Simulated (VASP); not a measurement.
The system is Al2Cu.

```xyz
3
Lattice="4.5555 0.0000 0.0000 -2.2777 3.9452 0.0000 0.0000 0.0000 2.6049" Properties=species:S:1:pos:R:3 pbc="T T T"
Al    0.0000    2.6301    1.3024
Al    2.2777    1.3151    1.3024
Cu    0.0000    0.0000    0.0000
```

- Program: VASP 6.6.1
- Task: relaxation of cell and atoms
- Functional: PBE
- Potentials or basis: VASP PAW PBE potentials, release 64 (Al, Cu)
- Cutoff: 600 eV
- k mesh: 12 × 12 × 16
- Occupations: gaussian, width 0.1 eV
- Spin: no spin polarisation

At the start: pressure 0.8 GPa; volume 15.61 Å³/atom.

How do energy, volume and symmetry change on relaxing?

Over 4 steps the energy falls by 3.7 meV/atom and the volume is 15.72 Å³/atom (+0.7 %); space group P6/mmm (No. 191, to 0.1 Å) before and after.

The path:
```tsv
step	energy change (eV)	largest force (eV/Å)	pressure (GPa)	volume (Å³)
1	0.0000	0.0000	0.80	46.82
2	-0.0077	0.0000	-0.12	47.34
3	-0.0087	0.0000	-0.92	47.60
4	-0.0111	0.0000	0.02	47.15
```

Final structure:
```xyz
3
Lattice="4.5153 0.0000 0.0000 -2.2577 3.9104 0.0000 0.0000 0.0000 2.6701" Properties=species:S:1:pos:R:3 pbc="T T T"
Al    0.0000    2.6069    1.3351
Al    2.2577    1.3035    1.3351
Cu    0.0000    0.0000    0.0000
```

Run time: the PBE cell relaxation behind this (3 atoms in its input) took 5.3 min (wall time) on one MPI rank of Intel Xeon Platinum 8259CL (Skylake/Cascade Lake). The command was `mpirun -np 1 vasp_std > vasp.out`. The host was shared with other jobs, which can slow a run.
